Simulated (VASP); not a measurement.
# Cu (Fm-3m) in VASP: notebook

Runs on Cu. Level: PBE. Tasks: single point, relaxation of cell and atoms.

Program: VASP 6.6.1. These are calculated values, not measurements. Logs are shortened: lines on timing, memory, paths and dates and some standing lists are left out, and cuts for length are marked.

### Step 1. The cell of the first run

It takes space group Fm-3m (No. 225, cubic). Conventional cell: a = 3.630 Å, b = 3.630 Å, c = 3.630 Å, α = 90.00°, β = 90.00°, γ = 90.00°. Within 3.4 Å of Cu (site symmetry m-3m) lie 12 Cu at 2.57 Å.

### Step 2. Single point, PBE

INCAR

```
PREC     = Accurate       # precision mode
ENCUT    = 600            # plane-wave cutoff, eV
EDIFF    = 1E-6           # SCF threshold, eV
ISMEAR   = -1             # smearing method
SIGMA    = 0.15           # smearing width, eV
LREAL    = False          # projectors in reciprocal space
LASPH    = True           # aspherical terms in the spheres
NELM     = 120            # most SCF steps
ALGO     = Normal         # electronic algorithm
ISIF     = 2              # what is computed and relaxed
LWAVE    = False          # write WAVECAR
LCHARG   = True           # write CHGCAR
GGA      = PE             # functional
LELF     = True           # ELF
LVHAR    = True         
NBANDS   = 12             # bands
GGA_COMPAT= False
```

KPOINTS

```
Automatic mesh
0
Gamma
  20 20 20
```

POSCAR

```
Cu
1.0
    0.0000000000      1.8151666471      1.8151666471
    1.8151666471      0.0000000000      1.8151666471
    1.8151666471      1.8151666471      0.0000000000
Cu
1
Direct
    0.0000000000      0.0000000000      0.0000000000
```

Potentials or basis: VASP PAW PBE potentials, release 64 (Cu).

Command:

```
cat potpaw_PBE.64/Cu/POTCAR > POTCAR
mpirun -np 1 vasp_std > vasp.out
```

OUTCAR:

```text
PREC = Accurate
   ENCUT = 600
   EDIFF = 1E-6
   ISMEAR = -1
   LREAL = False
   LASPH = True
   NELM = 120
   ISIF = 2
   GGA = PE

 ion  position               nearest neighbor table
   1  0.000  0.000  0.000-

  LATTYP: Found a face centered cubic cell.
 ALAT       =     3.6303332942

  Lattice vectors:

 A1 = (   0.0000000000,   1.8151666471,   1.8151666471)
 A2 = (   1.8151666471,   0.0000000000,   1.8151666471)
 A3 = (   1.8151666471,   1.8151666471,   0.0000000000)

Analysis of symmetry for initial positions (statically):
=====================================================================
 Subroutine PRICEL returns:
 Original cell was already a primitive cell.

 Routine SETGRP: Setting up the symmetry group for a
 face centered cubic supercell.

 Subroutine GETGRP returns: Found 48 space group operations
 (whereof 48 operations were pure point group operations)
 out of a pool of 48 trial point group operations.

The static configuration has the point symmetry O_h .

Analysis of symmetry for dynamics (positions and initial velocities):
=====================================================================
 Subroutine PRICEL returns:
 Original cell was already a primitive cell.

 Routine SETGRP: Setting up the symmetry group for a
 face centered cubic supercell.

 Subroutine GETGRP returns: Found 48 space group operations
 (whereof 48 operations were pure point group operations)
 out of a pool of 48 trial point group operations.

The dynamic configuration has the point symmetry O_h .

 Subroutine INISYM returns: Found 48 space group operations
 (whereof 48 operations are pure point group operations),
 and found     1 'primitive' translations

----------------------------------------------------------------------------------------

                                     Primitive cell

  volume of cell :      11.9613

  direct lattice vectors                    reciprocal lattice vectors
     0.000000000  1.815166647  1.815166647    -0.275456802  0.275456802  0.275456802
     1.815166647  0.000000000  1.815166647     0.275456802 -0.275456802  0.275456802
     1.815166647  1.815166647  0.000000000     0.275456802  0.275456802 -0.275456802

  length of vectors
     2.567033290  2.567033290  2.567033290     0.477105177  0.477105177  0.477105177

  position of ions in fractional coordinates (direct lattice)
     0.000000000  0.000000000  0.000000000

  ion indices of the primitive-cell ions
   primitive index   ion index
                 1           1

----------------------------------------------------------------------------------------

 KPOINTS: Automatic mesh

Automatic generation of k-mesh.
 Grid dimensions read from file:
 generate k-points for:   20   20   20

 Generating k-lattice:

  Cartesian coordinates                     Fractional coordinates (reciprocal lattice)
    -0.013772840  0.013772840  0.013772840     0.050000000  0.000000000  0.000000000
     0.013772840 -0.013772840  0.013772840     0.000000000  0.050000000  0.000000000
     0.013772840  0.013772840 -0.013772840     0.000000000  0.000000000  0.050000000

  Length of vectors
     0.023855259  0.023855259  0.023855259

  Shift w.r.t. Gamma in fractional coordinates (k-lattice)
     0.000000000  0.000000000  0.000000000

 Subroutine IBZKPT returns following result:
 ===========================================

 Found    256 irreducible k-points:

 Following reciprocal coordinates:
            Coordinates               Weight
  0.000000  0.000000  0.000000      1.000000
  0.050000  0.000000  0.000000      8.000000
  0.100000  0.000000  0.000000      8.000000
  0.150000  0.000000  0.000000      8.000000
  0.200000  0.000000  0.000000      8.000000
  0.250000  0.000000  0.000000      8.000000
[... 16 lines left out ...]
 -0.400000  0.050000  0.000000     24.000000
 -0.350000  0.050000  0.000000     24.000000
 [... further k-points ...]
   k-points           NKPTS =    256   k-points in BZ     NKDIM =    256   number of bands    NBANDS=     12
   number of dos      NEDOS =    301   number of ions     NIONS =      1
   total plane-waves  NPLWV =  13824
   dimension x,y,z NGX =    24 NGY =   24 NGZ =   24
   dimension x,y,z NGXF=    48 NGYF=   48 NGZF=   48
   ions per type =               1
   NGX,Y,Z   is equivalent  to a cutoff of  15.54, 15.54, 15.54 a.u.
   NGXF,Y,Z  is equivalent  to a cutoff of  31.09, 31.09, 31.09 a.u.
 SYSTEM =  unknown system
   PREC   = accura    normal or accurate (medium, high low for compatibility)
   ISTART =      0    job   : 0-new  1-cont  2-samecut
   ICHARG =      2    charge: 1-file 2-atom 10-const
   ISPIN  =      1    spin polarized calculation?
   LNONCOLLINEAR =      F non collinear calculations
   LSORBIT =      F    spin-orbit coupling
   LASPH  =      T    aspherical Exc in radial PAW
   ENCUT  =  600.0 eV  44.10 Ry    6.64 a.u.   5.13  5.13  5.13*2*pi/ulx,y,z
   NELM   =    120;   NELMIN=  2; NELMDL= -5     # of ELM steps
   EDIFF  = 0.1E-05   stopping-criterion for ELM
   LREAL  =      F    real-space projection
   EDIFFG = 0.1E-04   stopping-criterion for IOM
   NSW    =      0    number of steps for IOM
   IBRION =     -1    ionic relax: 0-MD 1-quasi-New 2-CG
   NFREE  =      0    steps in history (QN), initial steepest desc. (CG)
   ISIF   =      2    stress and relaxation
   ISYM   =      2    0-nonsym 1-usesym 2-fastsym
   POTIM  = 0.5000    time-step for ionic-motion
   TEBEG  =    0.0;   TEEND  =   0.0 temperature during run
   PSTRESS=    0.0 pullay stress
   NELECT =      11.0000    total number of electrons
   NUPDOWN=      -1.0000    fix difference up-down
   EMIN   =  10.00;   EMAX   =-10.00  energy-range for DOS
   EFERMI =   0.00;   METHOD = LEGACY
   ISMEAR =    -1;   SIGMA  =   0.15  broadening in eV -4-tet -1-fermi 0-gaus
   EFERMI_NEDOS =   21; number of points for ismear=-14 and -15
   IALGO  =     38    algorithm
   IMIX   =      4    mixing-type and parameters
     AMIX     =   0.40;   BMIX     =  1.00
     AMIX_MAG =   1.60;   BMIX_MAG =  1.00
  volume/ion in A,a.u.               =      11.96        80.72
  Fermi-wavevector in a.u.,A,eV,Ry     =   1.592010  3.008463 34.483925  2.534497
  Thomas-Fermi vector in A             =   2.690462
   LORBIT       =      0    0 simple, 1 ext, 2 COOP (PROOUT), +10 PAW based schemes
   GGA     = PE    functional components
   LHFCALC =     F    Hartree Fock is set to
   AEXX    =    0.0000 exact exchange contribution
   IVDW    =     0    specifies the selected vdW correction
   LEPSILON=     F    determine dielectric tensor
   LRPA    =     F    only Hartree local field effects (RPA)
 non-spin polarized calculation
  energy-cutoff  :      600.00
  volume of cell :       11.96
 maximum number of plane-waves:       415
 NGX is ok and might be reduce to    24

 number of electron      10.9999998 magnetization

 Free energy of the ion-electron system (eV)
  ---------------------------------------------------
  ext. energy  EPLUGINS =         0.00000000
  ---------------------------------------------------
  free energy    TOTEN  =        -3.73939466 eV

  energy without entropy =       -3.71757345  energy(sigma->0) =       -3.72848406

 E-fermi :   7.4400     XC(G=0): -12.6529

 val. band max:        7.3795733171   @ k =   0.5000   0.2500   0.1000
 cond. band min:       7.4453704953   @ k =   0.5000   0.3500   0.1500
 fundamental gap:      0.0657971782
 Fermi energy:         7.4399576847

 k-point     1 :       0.0000    0.0000    0.0000
  band No.  band energies     occupation
      1      -1.8260      2.00000
      2       4.4365      2.00000
      3       4.4365      2.00000
      4       4.4365      2.00000
      5       5.2421      2.00000
      6       5.2421      2.00000
      7      29.9212      0.00000
      8      32.4670      0.00000
      9      32.4670      0.00000
     10      32.4670      0.00000
     11      34.9484      0.00000
     12      34.9484      0.00000

 k-point     2 :       0.0500    0.0000    0.0000
  band No.  band energies     occupation
      1      -1.7357      2.00000
      2       4.4175      2.00000
      3       4.4536      2.00000
      4       4.4536      2.00000
      5       5.2352      2.00000
      6       5.2352      2.00000
      7      29.4130      0.00000
      8      31.2567      0.00000
      9      32.1616      0.00000
     10      32.1616      0.00000
     11      35.3837      0.00000
     12      35.3837      0.00000

 k-point     3 :       0.1000    0.0000    0.0000
  band No.  band energies     occupation
      1      -1.4669      2.00000
      2       4.3647      2.00000
      3       4.4995      2.00000
      4       4.4995      2.00000
      5       5.2199      2.00000
      6       5.2199      2.00000
      7      27.3657      0.00000
      8      30.6360      0.00000
      9      31.5704      0.00000
     10      31.5704      0.00000
     11      36.3350      0.00000
     12      36.3350      0.00000
[... 286 lines left out ...]
 k-point    23 :      -0.4000    0.0500    0.0000
  band No.  band energies     occupation
      1       2.3084      2.00000
      2       4.4132      2.00000
      3       4.4584      2.00000
      4       5.1586      2.00000
      5       5.6780      1.99998
      6       6.1467      1.99964
      7      12.7925      0.00000
      8      27.1428      0.00000
      9      29.0687      0.00000
     10      29.6727      0.00000
     11      32.6252      0.00000
     12      33.9946      0.00000

 k-point    24 :      -0.3500    0.0500    0.0000
  band No.  band energies     occupation
      1       1.9602      2.00000
      2       4.4626      2.00000
      3       4.5015      2.00000
      4       4.6399      2.00000
      5       5.5517      1.99999
      6       5.8305      1.99996
      7      14.6338      0.00000
      8      27.0758      0.00000
      9      29.4738      0.00000
     10      30.3800      0.00000
     11      32.7121      0.00000
     12      34.4326      0.00000

 [... further k-points ...]

------------------------ aborting loop because EDIFF is reached ----------------------------------------

  FORCE on cell =-STRESS in cart. coord.  units (eV):
  Direction    XX          YY          ZZ          XY          YZ          ZX
  --------------------------------------------------------------------------------------
  -------------------------------------------------------------------------------------
  Total        0.0472779      0.0472779      0.0472779     -0.0000000     -0.0000000      0.0000000
  in kB        6.3327116      6.3327116      6.3327116     -0.0000000     -0.0000000      0.0000000
  external PRESSURE =       6.3327116 kB  Pullay stress =       0.0000000 kB

 VOLUME and BASIS-vectors are now :
 -----------------------------------------------------------------------------
  energy-cutoff  :      600.00
  volume of cell :       11.96
      direct lattice vectors                 reciprocal lattice vectors
     0.000000000  1.815166647  1.815166647    -0.275456802  0.275456802  0.275456802
     1.815166647  0.000000000  1.815166647     0.275456802 -0.275456802  0.275456802
     1.815166647  1.815166647  0.000000000     0.275456802  0.275456802 -0.275456802

 POSITION                                       TOTAL-FORCE (eV/Angst)
 -----------------------------------------------------------------------------------
      0.00000      0.00000      0.00000        -0.000000      0.000000      0.000000
 -----------------------------------------------------------------------------------
    total drift:                               -0.000000     -0.000000     -0.000000

  FREE ENERGIE OF THE ION-ELECTRON SYSTEM (eV)
  ---------------------------------------------------
  free  energy   TOTEN  =        -3.7393946632 eV

  energy  without entropy=       -3.7175734484  energy(sigma->0) =       -3.72848406
```

Wall time 64 s (1 thread of Intel Xeon 8481C, shared host); peak memory 0.17 GiB.

What came out:

```yaml
Free_energy: -3.7394 eV
Pressure: 0.6 GPa
Band_gap_on_the_k_mesh: zero (an odd number of electrons rules out a gap without spin polarisation)
```

(Part 1 of 2 ends here.)

The gap in the log of VASP goes by the Fermi energy; the results here count the filled bands.